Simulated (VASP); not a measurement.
A run of VASP 6.6.1:

File INCAR:

```
ALGO = Normal
EDIFF = 1E-6
ENCUT = 500
GGA = PE
GGA_COMPAT = F
ISIF = 2
ISMEAR = 0
LASPH = T
LCHARG = T
LELF = T
LREAL = F
LVHAR = T
LWAVE = F
NBANDS = 16
NELM = 120
PREC = Accurate
SIGMA = 0.02
```

File KPOINTS:

```
k-points
0
Gamma
  8 6 8
```

File POSCAR:

```
BAs
1.0
    3.4005398729      0.0000000000      0.0000000000
    0.0000000000      4.8090896735      0.0000000000
    0.0000000000      0.0000000000      3.4005398729
B As
2 2
Direct
    0.0000000000      0.0000000000      0.0000000000
    0.5000000000      0.5000000000      0.4999853000
    0.5000000000      0.2500000000      0.0000000000
    0.0000000000      0.7500000000      0.4999853000
```

Potentials or basis: VASP PAW PBE potentials, release 64 (B, As).

The run is started by

```sh
$ cat potpaw_PBE.64/B/POTCAR potpaw_PBE.64/As/POTCAR > POTCAR
$ mpirun -np 1 vasp_std > vasp.out
```

Hardware: 1 thread of AMD EPYC (Zen 3), on a shared host.

Task: How long does it take, and how much memory?

Result: Wall time 78 s on 1 thread of AMD EPYC (Zen 3), on a shared host, peak memory 0.19 GiB. Counts: scf iterations 12, k points 100.
